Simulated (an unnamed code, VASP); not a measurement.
## InSe2: VASP beside the unnamed code

Contents of INCAR:

```
SYSTEM = InSe2
ALGO = Normal ; EDIFF = 1E-6
ENCUT = 500 ; GGA = PS
GGA_COMPAT = .False. ; ISIF = 2
ISMEAR = 0 ; LASPH = .True.
LCHARG = .True. ; LELF = .True.
LREAL = .False. ; LVHAR = .True.
LWAVE = .False. ; NBANDS = 34
NELM = 120 ; PREC = Accurate
SIGMA = 0.15
```

The input KPOINTS:

```
k-points
0
Gamma
  10 10 4
  0 0 0
```

POSCAR

```
InSe2
1.0
    3.8326248902      0.0000000000      0.0000000000
    0.0000000000      3.8326248902      0.0000000000
    0.0000000000      0.0000000000      9.3391386540
In Se
2 4
Direct
    0.0414399438      0.5000000000      0.7051305665
    0.5414399438      0.0000000000      0.2948694335
    0.0336797860      0.5000000000      0.3669976376
    0.5336797860      0.0000000000      0.6330023624
   -0.0939304029      0.0000000000      0.0038547452
    0.4060695971      0.5000000000     -0.0038547452
```

Input for the unnamed code:

```yaml
crystal:
  lattice:
    - [3.8326248902, 0.0, 0.0]
    - [0.0, 3.8326248902, 0.0]
    - [0.0, 0.0, 9.339138654]
  atoms:
    - { symbol: In, position: [0.0414399438, 0.5, 0.7051305665] }
    - { symbol: In, position: [0.5414399438, 0.0, 0.2948694335] }
    - { symbol: Se, position: [0.033679786, 0.5, 0.3669976376] }
    - { symbol: Se, position: [0.533679786, 0.0, 0.6330023624] }
    - { symbol: Se, position: [-0.0939304029, 0.0, 0.0038547452] }
    - { symbol: Se, position: [0.4060695971, 0.5, -0.0038547452] }
basis:
  ecutwfc: 420
kpoints:
  mp_grid: { grid: [10, 10, 4] }
hamiltonian:
  xc: pbesol
  pseudopotentials: { kind: paw, paw: { folder: soft_1 } }
scf:
  occupations: { method: gaussian, width: 0.15 }
output:
  forces: true
  stress: true
  eigenvalues: true
  write_density: true
  write_potential: true
  elf: true
  volumetric_format: npy
```

Change from the starting cell: mode 1 frozen in at +0.036 Å and mode 2 at -0.360 Å (largest displacements).

Alike in both runs: task single point; functional PBEsol; k mesh 10 × 10 × 4; occupations gaussian, width 0.15 eV; no spin polarisation.

|  | VASP | unnamed code |
| --- | --- | --- |
| version | VASP 6.6.1 | unnamed code |
| potentials or method | VASP PAW PBE potentials, release 64 (In_d, Se) | scalar-relativistic, plane waves, PAW |
| plane-wave cutoff (eV) | 500 | 420 |
| valence electrons in the cell | 50 | 90 |

VASP gave:

| Item | Value |
| --- | --- |
| gap on the k mesh at the Fermi level (eV) | none |
| pressure (GPa) | 0.4 |
| traceless stress, the component that is largest in VASP (GPa) | -0.74 |
| rms of the force components (eV/Å) | 0.084 |

**Question.** What did the unnamed code give for the same quantities?

**Answer.** gap on the k mesh at the Fermi level (eV): none; pressure (GPa): 0.3; traceless stress, the component that is largest in VASP (GPa): -0.77; rms of the force components (eV/Å): 0.084.

VASP's potentials were made for PBE, not for PBEsol, and the unnamed code warns of the same on its side. Atom by atom the forces differ by 0.001 eV/Å (rms over components). A gap of «none» marks a metal or a gap that the smearing closes. VASP's potentials hold 50 valence electrons a cell and the unnamed code's 90, so a difference there can come from the potentials and not from the codes.

Run times:

|  | VASP | unnamed code |
| --- | --- | --- |
| wall time | not given | 30 s |
| run on | 1 core | 4 threads |
| processor | virtual AMD Turin | Arm Neoverse V2 |
| launch command | `mpirun -np 1 vasp_std > vasp.out` | `dft run input.yaml --threads 4 --pin off --max-ram 8192MiB --backend cpu --events-out ev --progress --plain --runs-dir out` |

Each run was timed once on a host shared with other jobs, which can slow it. A time includes anything else that the run computed. The unnamed code was a development build.
